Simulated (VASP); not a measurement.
The system is LiGeN.

```xyz
3
Lattice="-1.8558 1.8558 2.9329 1.8558 -1.8558 2.9329 1.8558 1.8558 -2.9329" Properties=species:S:1:pos:R:3 pbc="T T T"
Li    0.0000    0.0000    0.6858
Ge    0.0000    0.0000    4.2658
N     0.0000    0.0000    2.5293
```

The cell was generated, and may not be a known phase.

| Item | Value |
| --- | --- |
| Program | VASP 6.6.1 |
| Task | relaxation of cell and atoms |
| Functional | PBE |
| Potentials or basis | VASP PAW PBE potentials, release 64 (Li_sv, Ge_d, N) |
| Cutoff | 750 eV |
| k mesh | 5 × 5 × 5 |
| Occupations | gaussian, width 0.15 eV |
| Spin | no spin polarisation |

At the start: pressure 8.5 GPa; volume 13.47 Å³/atom.

Q: How do energy, volume and symmetry change on relaxing?

A: Over 15 steps the energy falls by 80.1 meV/atom and the volume is 18.64 Å³/atom (+38.4 %); space group I4mm (No. 107, to 0.1 Å) before and after.

The path:
```csv
step,energy change (eV),largest force (eV/Å),pressure (GPa),volume (Å³)
1,0.0000,0.1541,8.52,40.40
2,-0.0543,1.5956,-2.33,44.73
3,-0.0796,1.0804,1.10,43.06
4,-0.1640,0.1442,1.97,45.87
5,-0.1674,0.5932,2.40,46.62
6,-0.1907,0.2266,-0.64,50.22
7,-0.1907,0.2264,-0.64,50.22
8,-0.2128,0.7467,0.51,52.11
9,-0.2140,1.0302,0.98,52.84
10,-0.2236,0.8444,0.60,53.65
11,-0.2383,0.2655,-0.20,56.10
12,-0.2387,0.1360,-0.35,56.63
13,-0.2387,0.1551,-0.31,56.56
14,-0.2392,0.1275,-0.32,56.39
15,-0.2404,0.0797,-0.33,55.91
```

Final structure:
```
Li Ge N
1.0
    -2.13171    2.13171    3.07571
     2.13171   -2.13171    3.07571
     2.13171    2.13171   -3.07571
Li Ge N
1 1 1
Direct
  0.12436 0.12436 0.00000
  0.71387 0.71387 0.00000
  0.43714 0.43714 0.00000
```

Caveat: the volume moved by over 15 % at a fixed basis, so the end points are rough; the relaxation stopped at a loose force limit of 0.08 eV/Å, so its end isn't a converged minimum.

The PBE cell relaxation behind this (3 atoms in its input) needed 5.5 min (wall time) on one MPI rank of Intel Xeon (Emerald Rapids). Command: `mpirun -np 1 vasp_std > vasp.out`. The host was shared with other jobs, which can slow a run.
